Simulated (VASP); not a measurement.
# Be18HC: single point with PBEsol

System: Be18HC, a slab with vacuum.

```
CELL_PARAMETERS angstrom
4.58000 0.00000 0.00000
3.43500 5.94960 0.00000
0.00000 0.00000 16.58843
ATOMIC_POSITIONS crystal
Be 0.00000 0.00000 0.06028
Be 0.50000 0.00000 0.06028
Be 0.00000 0.33333 0.06028
Be 0.50000 0.33333 0.06028
Be 0.00000 0.66667 0.06028
Be 0.50000 0.66667 0.06028
Be 0.79743 0.21711 0.16860
Be 0.31654 0.21086 0.16975
Be 0.89139 0.52835 0.17201
Be 0.36578 0.55779 0.18192
Be 0.79106 0.86868 0.17620
Be 0.22348 0.92183 0.19868
Be 0.85580 0.01931 0.29760
Be 0.43116 0.94735 0.31166
Be 0.93403 0.30994 0.27365
Be 0.40817 0.32719 0.28209
Be 0.92009 0.65619 0.29450
Be 0.36615 0.66081 0.30939
C 0.59256 0.72211 0.23692
H 0.51875 0.68500 0.37968
```

```
Program                : VASP 6.6.1
Task                   : single point
Functional             : PBEsol
Potentials or basis    : VASP PAW PBE potentials, release 64 (Be, C, H)
Cutoff                 : 520 eV
k mesh                 : 5 × 4 × 1
Occupations            : gaussian, width 0.05 eV
Spin                   : no spin polarisation
Dipole correction      : no
Further INCAR settings : LREAL = Auto; ALGO = Normal; EDIFF = 1e-07; NBANDS = 36
```

The largest force is 1.918 eV/Å. The band gap on the k mesh is zero (an odd number of electrons rules out a gap without spin polarisation).

Forces in eV/Å, atoms in the order of the input:
```
Be  -0.123 -0.166  0.067
Be  -0.009  0.062  0.071
Be  -0.276 -0.096 -0.146
Be  -0.383  0.185 -0.028
Be   0.254  0.007  0.315
Be   0.110  0.027 -0.303
Be  -0.361 -0.111  0.179
Be  -0.145 -0.117  0.016
Be   0.057 -0.192 -0.056
Be   0.208 -0.062  0.179
Be  -0.458 -0.070  0.296
Be  -0.030 -0.286 -0.395
Be   0.241 -0.062 -0.133
Be   0.187  0.424  0.029
Be  -0.011 -0.160  0.469
Be  -0.083  0.076  0.160
Be   0.625 -0.458  0.374
Be   0.499  0.236  0.286
C   -0.530 -0.011 -1.844
H    0.226  0.774  0.464
```

Levels at points of the mesh, in eV from the Fermi level:
| k point | band 18 | band 19 | band 20 | band 21 | band 22 | band 23 | band 24 | band 25 |
| --- | --- | --- | --- | --- | --- | --- | --- | --- |
| (0.00, 0.00, 0.00) | -1.26 | -1.05 | -0.55 | -0.15 | 1.04 | 1.34 | 2.01 | 2.58 |
| (0.00, 0.50, 0.00) | -1.36 | -1.23 | -0.90 | -0.03 | 0.49 | 1.17 | 1.64 | 2.38 |

It took 4.8 min on 1 thread of Intel(R) Xeon(R) 6975P-C (Granite Rapids) (shared host), peak memory 0.56 GiB.

Caveat: there is no dipole correction, which matters where the two faces differ; the PAW data sets were made with another functional, which shifts forces and pressure a little.
